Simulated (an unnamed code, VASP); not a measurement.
# TiNb3: VASP beside the unnamed code

Contents of INCAR:

```
  PREC = Accurate
  ENCUT = 600
  EDIFF = 1E-7
  ISMEAR = 0
  SIGMA = 0.1
  LREAL = False
  LASPH = True
  NELM = 100
  ALGO = Normal
  ISIF = 3
  LWAVE = False
  LCHARG = False
  GGA = PE
  IBRION = 2
  NSW = 90
  EDIFFG = -0.04
```

KPOINTS

```
regular mesh
0
Gamma
  4 4 4
```

File POSCAR:

```
TiNb3
1.0
    3.9302728843      0.0000000000      0.0000000000
    0.0000000000      3.9302728843      0.0000000000
    0.0000000000      0.0000000000      3.9302728843
Ti Nb
1 3
Direct
    0.0000000000      0.0000000000      0.0000000000
    0.0000000000      0.5000000000      0.5000000000
    0.5000000000      0.0000000000      0.5000000000
    0.5000000000      0.5000000000      0.0000000000
```

Input for the unnamed code:

```yaml
crystal:
  lattice:
    - [3.9302728843, 0.0, 0.0]
    - [0.0, 3.9302728843, 0.0]
    - [0.0, 0.0, 3.9302728843]
  atoms:
    - { symbol: Ti, position: [0.0, 0.0, 0.0] }
    - { symbol: Nb, position: [0.0, 0.5, 0.5] }
    - { symbol: Nb, position: [0.5, 0.0, 0.5] }
    - { symbol: Nb, position: [0.5, 0.5, 0.0] }
basis:
  ecutwfc: 420
kpoints:
  mp_grid: { grid: [4, 4, 4] }
hamiltonian:
  xc: pbe
scf:
  occupations: { method: gaussian, width: 0.1 }
  lower_state_search: "off"
output:
  forces: true
  stress: true
  eigenvalues: true
relax:
  adjacent_minimum: "off"
  f_tol: 0.04
  max_steps: 70
  cell: { stress_tol: 0.4 }
```

Alike in both runs: task relaxation of cell and atoms; functional PBE; k mesh 4 × 4 × 4; occupations gaussian, width 0.1 eV; no spin polarisation.

|  | VASP | unnamed code |
| --- | --- | --- |
| version | VASP 6.6.1 | unnamed code |
| potentials or method | VASP PAW PBE potentials, release 64 (Ti_sv, Nb_sv), cutoff 600 eV | scalar-relativistic, plane waves, PAW |
| valence electrons in the cell | 51 | 51 |

VASP gave:

- gap on the k mesh at the Fermi level, each at its own relaxed structure (eV): none
- relaxed volume (Å³/atom): 18.26
- relaxed length of the cell vector where the two differ most in proportion (Å): 4.180

Question: What did the unnamed code give for the same quantities?

Answer: gap on the k mesh at the Fermi level, each at its own relaxed structure (eV): none; relaxed volume (Å³/atom): 18.24; relaxed length of the cell vector where the two differ most in proportion (Å): 4.179.

A gap of «none» marks a metal or a gap that the smearing closes.

The k mesh is coarse, so the values compare programs but aren't converged. Noted on VASP's run: the volume moved by over 15 %.

Cost of the runs:

|  | VASP | unnamed code |
| --- | --- | --- |
| wall time | not given | 4.1 s |
| run on | 1 core | 1 thread |
| processor | Intel Xeon 6975P-C (Granite Rapids) | Intel Xeon 6975P-C (Granite Rapids) |
| launch command | `mpirun -np 1 vasp_std > vasp.out` | `dft run input.yaml --threads 1 --pin off --max-ram 2560MiB --backend cpu --events-out ev --progress --plain --runs-dir out` |

Each run was timed once on a shared host, so it is rough. The unnamed code's time covers its whole relaxation, of 5 steps. The unnamed code was a development build. These times show the scale of the cost.
